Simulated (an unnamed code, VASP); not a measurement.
**P4C in VASP and in the unnamed code**

POSCAR

```
P4C
1.0
   13.0825481649     -1.5583052186     -0.3566045947
   13.0825481649      1.5583052186     -0.3566045947
   -0.6090263174      0.0000000000      5.5096635601
P C
8 2
Direct
    0.0470788848      0.0470788848      0.8025772019
    0.9529211152      0.9529211152      0.1974227981
    0.1231071897      0.1231071897      0.0539651603
    0.6578608685      0.6578608685      0.8406640543
    0.7320747282      0.7320747282      0.1045289320
    0.8768928103      0.8768928103      0.9460348397
    0.3421391315      0.3421391315      0.1593359457
    0.2679252718      0.2679252718      0.8954710680
    0.4804711675      0.4804711675      0.0686614666
    0.5195288325      0.5195288325      0.9313385334
```

The input INCAR.step1:

```
PREC     = Accurate       # precision mode
ENCUT    = 660            # plane-wave cutoff, eV
ISMEAR   = 0              # smearing method
SIGMA    = 0.02           # smearing width, eV
LREAL    = False          # projectors in reciprocal space
LASPH    = True           # aspherical terms in the spheres
NELM     = 120            # most SCF steps
NBANDS   = 35             # bands
GGA      = PE             # functional
ALGO     = Normal         # electronic algorithm
EDIFF    = 1E-5           # SCF threshold, eV
LWAVE    = True           # write WAVECAR
LCHARG   = False          # write CHGCAR
GGA_COMPAT= False        
KPAR     = 4
```

INCAR.step2

```
PREC     = Accurate       # precision mode
ENCUT    = 660            # plane-wave cutoff, eV
EDIFF    = 1E-6           # SCF threshold, eV
ISMEAR   = 0              # smearing method
SIGMA    = 0.02           # smearing width, eV
LREAL    = False          # projectors in reciprocal space
LASPH    = True           # aspherical terms in the spheres
NELM     = 120            # most SCF steps
ALGO     = Normal         # electronic algorithm
ISIF     = 2              # what is computed and relaxed
LWAVE    = False          # write WAVECAR
LCHARG   = False          # write CHGCAR
METAGGA  = R2SCAN         # meta-GGA
LMIXTAU  = True         
NBANDS   = 35             # bands
ISTART   = 1            
GGA_COMPAT= False        
KPAR     = 4
```

Contents of KPOINTS:

```
regular mesh
0
Gamma
  10 10 6
```

Input for the unnamed code:

```yaml
crystal:
  lattice:
    - [13.0825481649, -1.5583052186, -0.3566045947]
    - [13.0825481649, 1.5583052186, -0.3566045947]
    - [-0.6090263174, 0.0, 5.5096635601]
  atoms:
    - { symbol: P, position: [0.0470788848, 0.0470788848, 0.8025772019] }
    - { symbol: P, position: [0.9529211152, 0.9529211152, 0.1974227981] }
    - { symbol: P, position: [0.1231071897, 0.1231071897, 0.0539651603] }
    - { symbol: P, position: [0.6578608685, 0.6578608685, 0.8406640543] }
    - { symbol: P, position: [0.7320747282, 0.7320747282, 0.104528932] }
    - { symbol: P, position: [0.8768928103, 0.8768928103, 0.9460348397] }
    - { symbol: P, position: [0.3421391315, 0.3421391315, 0.1593359457] }
    - { symbol: P, position: [0.2679252718, 0.2679252718, 0.895471068] }
    - { symbol: C, position: [0.4804711675, 0.4804711675, 0.0686614666] }
    - { symbol: C, position: [0.5195288325, 0.5195288325, 0.9313385334] }
basis:
  ecutwfc: 500
kpoints:
  mp_grid: { grid: [10, 10, 6] }
hamiltonian:
  xc: r2scan
scf:
  occupations: { method: gaussian, width: 0.02 }
output:
  forces: true
  stress: true
  eigenvalues: true
```

Alike in both runs: task single point; functional r2SCAN; k mesh 10 × 10 × 6; occupations gaussian, width 0.02 eV; no spin polarisation.

|  | VASP | unnamed code |
| --- | --- | --- |
| version | VASP 6.6.1 | unnamed code |
| potentials or method | VASP PAW PBE potentials, release 64 (P, C) | scalar-relativistic, plane waves, PAW |
| plane-wave cutoff (eV) | 660 | 500 |
| valence electrons in the cell | 48 | 48 |

```csv
,VASP,unnamed code,unnamed code less VASP
gap on the k mesh at the Fermi level (eV),1.53,1.50,-0.025
least direct gap on the mesh (eV),1.82,1.80,-0.021
pressure (GPa),-1.8,-1.3,+0.50
"traceless stress, the component that is largest in VASP (GPa)",-0.50,-0.46,+0.034
rms of the force components (eV/Å),0.237,0.168,-0.0691
```

VASP's potentials were made for PBE, not for r2SCAN. Atom by atom the forces differ by 0.085 eV/Å (rms over components).

Run times:

|  | VASP | unnamed code |
| --- | --- | --- |
| wall time | not given | 77 s |
| run on | 4 cores (one MPI rank each) | 1 thread |
| processor | Intel Xeon Platinum 8488C (Sapphire Rapids) | Intel Xeon 6975P-C (Granite Rapids) |
| launch command | `mpirun -np 4 vasp_std > vasp.out` | `dft run input.yaml --threads 1 --pin off --max-ram 2560MiB --backend cpu --events-out ev --progress --plain --runs-dir out` |

Each time is that of a single run on a host shared with other jobs, which can slow it. A time includes anything else that the run computed. The unnamed code was a development build. These times show the scale of the cost.
